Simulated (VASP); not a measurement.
# W in VASP: single point with PBE

Aim: the single point of W with PBE.

All numbers are computed with VASP 6.6.1; they aren't measurements. Logs are shortened: lines on timing, memory, paths and dates and some standing lists are left out, and cuts for length are marked.

## 1. The cell of the first run

The cell holds a slab with vacuum, 4 atoms: a = 3.249 Å, b = 3.249 Å, c = 30.482 Å, α = 90.00°, β = 90.00°, γ = 90.00°.

## 2. Single point, PBE

File INCAR:

```
SYSTEM = W
  ALGO = Normal
  DIPOL = 0.5 0.5 0.713
  EDIFF = 1E-6
  ENCUT = 400
  GGA = PE
  GGA_COMPAT = .False.
  IDIPOL = 3
  ISIF = 2
  ISMEAR = 1
  LASPH = .True.
  LCHARG = .False.
  LDIPOL = .True.
  LREAL = .False.
  LWAVE = .False.
  NBANDS = 36
  NELM = 120
  NELMDL = -8
  PREC = Accurate
  SIGMA = 0.1
```

File KPOINTS:

```
k-points
0
Gamma
  10 10 1
  0 0 0
```

File POSCAR:

```
W
1.0
    3.2492474848      0.0000000000      0.0000000000
    0.0000000000      3.2492474848      0.0000000000
    0.0000000000      0.0000000000     30.4815020985
W
4
Direct
    0.0000000000      0.0000000000      0.6393195042
    0.5000000000      0.5000000000      0.6859453855
    1.0000000000      0.0000000000      0.7414424332
    0.5000000000      0.5000000000      0.7847638267
```

Potentials or basis: VASP PAW PBE potentials, release 64 (W_sv).

On the command line:

```bash
cat potpaw_PBE.64/W_sv/POTCAR > POTCAR
mpirun -np 1 vasp_std > vasp.out
```

OUTCAR:

```text
SYSTEM = W
   EDIFF = 1E-6
   ENCUT = 400
   GGA = PE
   ISIF = 2
   ISMEAR = 1
   LASPH = .True.
   LREAL = .False.
   NELM = 120
   NELMDL = -8
   PREC = Accurate

 ion  position               nearest neighbor table
   1  0.000  0.000  0.639-   2 2.70   2 2.70   2 2.70   2 2.70   3 3.11
   2  0.500  0.500  0.686-   1 2.70   1 2.70   1 2.70   1 2.70   3 2.85   3 2.85   3 2.85   3 2.85
                             4 3.01
   3  0.000  0.000  0.741-   4 2.65   4 2.65   4 2.65   4 2.65   2 2.85   2 2.85   2 2.85   2 2.85
                             1 3.11
   4  0.500  0.500  0.785-   3 2.65   3 2.65   3 2.65   3 2.65   2 3.01

  LATTYP: Found a simple tetragonal cell.
 ALAT       =     3.2492474848
 C/A-ratio  =     9.3810958510

  Lattice vectors:

 A1 = (   3.2492474848,   0.0000000000,   0.0000000000)
 A2 = (   0.0000000000,   3.2492474848,   0.0000000000)
 A3 = (   0.0000000000,   0.0000000000,  30.4815020985)

Analysis of symmetry for initial positions (statically):
=====================================================================
 Subroutine PRICEL returns:
 Original cell was already a primitive cell.

 Routine SETGRP: Setting up the symmetry group for a
 simple tetragonal supercell.

 Subroutine GETGRP returns: Found  8 space group operations
 (whereof  8 operations were pure point group operations)
 out of a pool of 16 trial point group operations.

The static configuration has the point symmetry C_4v.

Analysis of symmetry for dynamics (positions and initial velocities):
=====================================================================
 Subroutine PRICEL returns:
 Original cell was already a primitive cell.

 Routine SETGRP: Setting up the symmetry group for a
 simple tetragonal supercell.

 Subroutine GETGRP returns: Found  8 space group operations
 (whereof  8 operations were pure point group operations)
 out of a pool of 16 trial point group operations.

The dynamic configuration has the point symmetry C_4v.

 Subroutine INISYM returns: Found  8 space group operations
 (whereof  8 operations are pure point group operations),
 and found     1 'primitive' translations

----------------------------------------------------------------------------------------

                                     Primitive cell

  volume of cell :     321.8118

  direct lattice vectors                    reciprocal lattice vectors
     3.249247485  0.000000000  0.000000000     0.307763568  0.000000000  0.000000000
     0.000000000  3.249247485  0.000000000     0.000000000  0.307763568  0.000000000
     0.000000000  0.000000000 30.481502098     0.000000000  0.000000000  0.032806782

  length of vectors
     3.249247485  3.249247485 30.481502098     0.307763568  0.307763568  0.032806782

  position of ions in fractional coordinates (direct lattice)
     0.000000000  0.000000000  0.639319504
     0.500000000  0.500000000  0.685945385
     0.000000000  0.000000000  0.741442433
     0.500000000  0.500000000  0.784763827

  ion indices of the primitive-cell ions
   primitive index   ion index
                 1           1
                 2           2
                 3           3
                 4           4

----------------------------------------------------------------------------------------

 KPOINTS: k-points

Automatic generation of k-mesh.
 Grid dimensions read from file:
 generate k-points for:   10   10    1

 Generating k-lattice:

  Cartesian coordinates                     Fractional coordinates (reciprocal lattice)
     0.030776357  0.000000000  0.000000000     0.100000000  0.000000000  0.000000000
     0.000000000  0.030776357  0.000000000     0.000000000  0.100000000  0.000000000
     0.000000000  0.000000000  0.032806782     0.000000000  0.000000000  1.000000000

  Length of vectors
     0.030776357  0.030776357  0.032806782

  Shift w.r.t. Gamma in fractional coordinates (k-lattice)
     0.000000000  0.000000000  0.000000000

 Subroutine IBZKPT returns following result:
 ===========================================

 Found     21 irreducible k-points:

 Following reciprocal coordinates:
            Coordinates               Weight
  0.000000  0.000000  0.000000      1.000000
  0.100000  0.000000  0.000000      4.000000
  0.200000  0.000000  0.000000      4.000000
  0.300000  0.000000  0.000000      4.000000
  0.400000  0.000000  0.000000      4.000000
  0.500000  0.000000  0.000000      2.000000
[... 13 lines left out ...]
  0.500000  0.400000  0.000000      4.000000
  0.500000  0.500000  0.000000      1.000000
   k-points           NKPTS =     21   k-points in BZ     NKDIM =     21   number of bands    NBANDS=     36
   number of dos      NEDOS =    301   number of ions     NIONS =      4
   total plane-waves  NPLWV = 115200
   dimension x,y,z NGX =    24 NGY =   24 NGZ =  200
   dimension x,y,z NGXF=    48 NGYF=   48 NGZF=  400
   ions per type =               4
   NGX,Y,Z   is equivalent  to a cutoff of  12.28, 12.28, 10.91 a.u.
   NGXF,Y,Z  is equivalent  to a cutoff of  24.56, 24.56, 21.82 a.u.
 SYSTEM =  W
   PREC   = accura    normal or accurate (medium, high low for compatibility)
   ISTART =      0    job   : 0-new  1-cont  2-samecut
   ICHARG =      2    charge: 1-file 2-atom 10-const
   ISPIN  =      1    spin polarized calculation?
   LNONCOLLINEAR =      F non collinear calculations
   LSORBIT =      F    spin-orbit coupling
   LASPH  =      T    aspherical Exc in radial PAW
   ENCUT  =  400.0 eV  29.40 Ry    5.42 a.u.   5.30  5.30 49.71*2*pi/ulx,y,z
   NELM   =    120;   NELMIN=  2; NELMDL= -8     # of ELM steps
   EDIFF  = 0.1E-05   stopping-criterion for ELM
   LREAL  =      F    real-space projection
   EDIFFG = 0.1E-04   stopping-criterion for IOM
   NSW    =      0    number of steps for IOM
   IBRION =     -1    ionic relax: 0-MD 1-quasi-New 2-CG
   NFREE  =      0    steps in history (QN), initial steepest desc. (CG)
   ISIF   =      2    stress and relaxation
   ISYM   =      2    0-nonsym 1-usesym 2-fastsym
   POTIM  = 0.5000    time-step for ionic-motion
   TEBEG  =    0.0;   TEEND  =   0.0 temperature during run
   PSTRESS=    0.0 pullay stress
   NELECT =      56.0000    total number of electrons
   NUPDOWN=      -1.0000    fix difference up-down
   EMIN   =  10.00;   EMAX   =-10.00  energy-range for DOS
   EFERMI =   0.00;   METHOD = LEGACY
   ISMEAR =     1;   SIGMA  =   0.10  broadening in eV -4-tet -1-fermi 0-gaus
   EFERMI_NEDOS =   21; number of points for ismear=-14 and -15
   IALGO  =     38    algorithm
   IMIX   =      4    mixing-type and parameters
     AMIX     =   0.40;   BMIX     =  1.00
     AMIX_MAG =   1.60;   BMIX_MAG =  1.00
  volume/ion in A,a.u.               =      80.45       542.92
  Fermi-wavevector in a.u.,A,eV,Ry     =   0.913980  1.727172 11.365764  0.835360
  Thomas-Fermi vector in A             =   2.038554
   LORBIT       =      0    0 simple, 1 ext, 2 COOP (PROOUT), +10 PAW based schemes
   GGA     = PE    functional components
   LHFCALC =     F    Hartree Fock is set to
   AEXX    =    0.0000 exact exchange contribution
   IVDW    =     0    specifies the selected vdW correction
   LEPSILON=     F    determine dielectric tensor
   LRPA    =     F    only Hartree local field effects (RPA)
 non-spin polarized calculation
 Methfessel and Paxton  Order N= 1 SIGMA  =   0.10
  energy-cutoff  :      400.00
  volume of cell :      321.81
 maximum number of plane-waves:      5896
 NGX is ok and might be reduce to    24

 dipolmoment           0.000000      0.000000     -0.001224 electrons x Angstroem

 number of electron      55.9999999 magnetization

 dipolmoment           0.000000      0.000000      0.002385 electrons x Angstroem

 Free energy of the ion-electron system (eV)
  ---------------------------------------------------
  ext. energy  EPLUGINS =         0.00000000
  ---------------------------------------------------
  free energy    TOTEN  =       -46.57683654 eV

  energy without entropy =      -46.57724436  energy(sigma->0) =      -46.57697248

 E-fermi :  -0.9798     XC(G=0):  -3.5199

 val. band max:       -0.9965027456   @ k =   0.2000   0.0000   0.0000
 cond. band min:      -0.9767820436   @ k =   0.2000   0.1000   0.0000
 fundamental gap:      0.0197207020
 Fermi energy:        -0.9797627081

 k-point     1 :       0.0000    0.0000    0.0000
  band No.  band energies     occupation
      1     -74.9230      2.00000
      2     -74.8519      2.00000
      3     -74.7602      2.00000
      4     -74.6570      2.00000
      5     -39.3423      2.00000
      6     -39.3423      2.00000
[... 28 lines left out ...]
     35       1.5437      0.00000
     36       2.2863      0.00000

 k-point     2 :       0.1000    0.0000    0.0000
  band No.  band energies     occupation
      1     -74.9184      2.00000
      2     -74.8485      2.00000
      3     -74.7629      2.00000
      4     -74.6603      2.00000
      5     -39.4017      2.00000
      6     -39.3226      2.00000
[... 28 lines left out ...]
     35       1.4012      0.00000
     36       1.7373      0.00000

 k-point     3 :       0.2000    0.0000    0.0000
  band No.  band energies     occupation
      1     -74.9055      2.00000
      2     -74.8389      2.00000
      3     -74.7706      2.00000
      4     -74.6694      2.00000
      5     -39.4814      2.00000
      6     -39.4032      2.00000
[... 28 lines left out ...]
     35       1.6648      0.00000
     36       1.6897      0.00000
[... 625 lines left out ...]
 k-point    20 :       0.5000    0.4000    0.0000
  band No.  band energies     occupation
      1     -74.8502      2.00000
      2     -74.8041      2.00000
      3     -74.7975      2.00000
      4     -74.6955      2.00000
      5     -39.6239      2.00000
      6     -39.6190      2.00000
[... 28 lines left out ...]
     35       2.1918      0.00000
     36       2.2177      0.00000

 k-point    21 :       0.5000    0.5000    0.0000
  band No.  band energies     occupation
      1     -74.8496      2.00000
      2     -74.8035      2.00000
      3     -74.7969      2.00000
      4     -74.6949      2.00000
      5     -39.6450      2.00000
      6     -39.6450      2.00000
[... 28 lines left out ...]
     35       2.0450      0.00000
     36       2.0645      0.00000

------------------------ aborting loop because EDIFF is reached ----------------------------------------

 vacuum level on the upper side and lower side of the slab       (xc-potential included)         0.010        -0.030

  FORCE on cell =-STRESS in cart. coord.  units (eV):
  Direction    XX          YY          ZZ          XY          YZ          ZX
  --------------------------------------------------------------------------------------
  -------------------------------------------------------------------------------------
  Total       -6.7416362     -6.7416362     -2.5133470      0.0000000      0.0000000      0.0000000
  in kB      -33.5640184    -33.5640184    -12.5129897      0.0000000      0.0000000      0.0000000
  external PRESSURE =     -26.5470088 kB  Pullay stress =       0.0000000 kB

 VOLUME and BASIS-vectors are now :
 -----------------------------------------------------------------------------
  energy-cutoff  :      400.00
  volume of cell :      321.81
      direct lattice vectors                 reciprocal lattice vectors
     3.249247485  0.000000000  0.000000000     0.307763568  0.000000000  0.000000000
     0.000000000  3.249247485  0.000000000     0.000000000  0.307763568  0.000000000
     0.000000000  0.000000000 30.481502098     0.000000000  0.000000000  0.032806782

 POSITION                                       TOTAL-FORCE (eV/Angst)
 -----------------------------------------------------------------------------------
      0.00000      0.00000     19.48742         0.000000      0.000000      1.458547
      1.62462      1.62462     20.90865        -0.000000     -0.000000     -1.426525
      0.00000      0.00000     22.60028        -0.000000      0.000000      0.222783
      1.62462      1.62462     23.92078        -0.000000      0.000000     -0.254804
 -----------------------------------------------------------------------------------
    total drift:                                0.000000      0.000000      0.000266

  FREE ENERGIE OF THE ION-ELECTRON SYSTEM (eV)
  ---------------------------------------------------
  free  energy   TOTEN  =       -46.5768365416 eV

  energy  without entropy=      -46.5772443569  energy(sigma->0) =      -46.57697248

 vacuum level on the upper side and lower side of the slab         3.085         3.044
```

Run time: 4.1 min. Hardware: 1 thread of Intel Xeon (Emerald Rapids), shared host; peak memory 0.38 GiB.

Results:

| Item | Value |
| --- | --- |
| Free energy | -46.5768 eV |
| Largest force | 1.459 eV/Å |
| Band gap on the k mesh | zero (bands 28 and 29 overlap by 1.51 eV) |

Forces in eV/Å, atoms in the order of the input:
```
W    0.000  0.000  1.459
W    0.000  0.000 -1.427
W    0.000  0.000  0.223
W    0.000  0.000 -0.255
```

Levels at points of the mesh, in eV from the Fermi level:
```tsv
k point	band 25	band 26	band 27	band 28	band 29	band 30	band 31	band 32
(0.00, 0.00, 0.00)	-0.69	-0.28	-0.22	-0.22	-0.12	-0.07	0.14	0.86
(0.50, 0.00, 0.00)	-1.00	-0.91	-0.38	-0.33	0.93	1.29	1.74	1.94
(0.50, 0.50, 0.00)	-1.40	-1.40	1.27	1.27	1.56	1.69	2.31	2.31
```

Caveat: spin-orbit coupling is left out, which moves the levels of the heavy elements.
